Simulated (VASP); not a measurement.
## Si: electric field gradients with r2SCAN

The system is Si.

```
Si
1.0
    -2.37137    2.37137    1.32927
     2.37137   -2.37137    1.32927
     2.37137    2.37137   -1.32927
Si
2
Cartesian
  2.3714 0.0000 0.6646
  0.0000 0.0000 1.3293
```

* Program: VASP 6.6.1
* Task: electric field gradients
* Functional: r2SCAN
* Potentials or basis: VASP PAW PBE potentials, release 64 (Si)
* Cutoff: 520 eV
* k mesh: 16 × 16 × 16
* Occupations: fermi-dirac, width 0.08 eV
* Spin: no spin polarisation
* Dipole correction: no
* Further INCAR settings: ALGO = Normal; EDIFF = 1e-08; NBANDS = 11

```json
{
  "Pressure": "2.4 GPa",
  "Band gap on the k mesh": "zero (bands 4 and 5 overlap by 6.79 eV)",
  "Largest electric field gradient by atom": "Si +20.6 V/Å²"
}
```

Stress tensor (GPa, compression positive):
```
2.62 0.00 0.00
0.00 2.62 0.00
0.00 0.00 2.05
```

Levels at points of the mesh, in eV from the Fermi level:
```csv
k point,band 2,band 3,band 4,band 5,band 6,band 7
"(0.00, 0.00, 0.00)",-2.68,-2.68,-1.69,1.85,7.91,9.69
"(0.50, 0.00, 0.00)",-7.30,-2.30,-1.99,-1.49,1.22,4.95
"(0.50, 0.50, 0.00)",-11.33,0.35,0.35,3.05,3.05,8.74
"(0.50, 0.50, 0.50)",-8.71,-7.24,-7.24,5.87,5.87,14.27
```

Electric field gradients, principal values (V/Å²):
| atom | least | middle | greatest (by size) |
| --- | --- | --- | --- |
| 1 Si | -10.308 | -10.309 | 20.617 |
| 2 Si | -10.308 | -10.309 | 20.617 |

Wall time 5.6 min on 1 thread of Intel(R) Xeon(R) 6975P-C (Granite Rapids) (shared host), peak memory 0.22 GiB.

Caveat: without QUAD_EFG the Cq values of the log hold for a quadrupole moment of 1 mb, not for the nuclei; the PAW data sets were made with another functional, which shifts forces and pressure a little.
